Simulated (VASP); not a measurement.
A run of VASP 6.6.1:

The input INCAR:

```
ALGO = Normal
EDIFF = 1E-7
EDIFFG = -0.04
ENCUT = 600
GGA = PE
IBRION = 2
ISIF = 3
ISMEAR = 0
LASPH = T
LCHARG = F
LREAL = F
LWAVE = F
NELM = 60
NSW = 90
PREC = Accurate
SIGMA = 0.1
```

Contents of KPOINTS:

```
k-points
0
Gamma
  4 4 4
```

The input POSCAR:

```
Mo2H3
1.0
    3.9028748800      0.0000000000      0.0000000000
    0.0000000000      3.9028748800      0.0000000000
    0.0000000000      0.0000000000      3.9028748800
H Mo
3 2
Direct
    0.5000000000      0.0000000000      0.0000000000
    0.0000000000      0.5000000000      0.0000000000
    0.0000000000      0.0000000000      0.5000000000
    0.5000000000      0.5000000000      0.5000000000
    0.0000000000      0.0000000000      0.0000000000
```

Potentials or basis: VASP PAW PBE potentials, release 64 (H, Mo_sv).

Command:

```sh
$ cat potpaw_PBE.64/H/POTCAR potpaw_PBE.64/Mo_sv/POTCAR > POTCAR
$ mpirun -np 1 vasp_std > vasp.out
```

Hardware: 1 thread of AMD EPYC 7R13 Processor (Zen 3), on a shared host.

Estimate the wall time of this run.

Run time: 27 s on 1 thread of AMD EPYC 7R13 Processor (Zen 3) (shared host), peak memory 0.16 GiB. Counts: scf iterations 33, k points 10, ion steps 2.
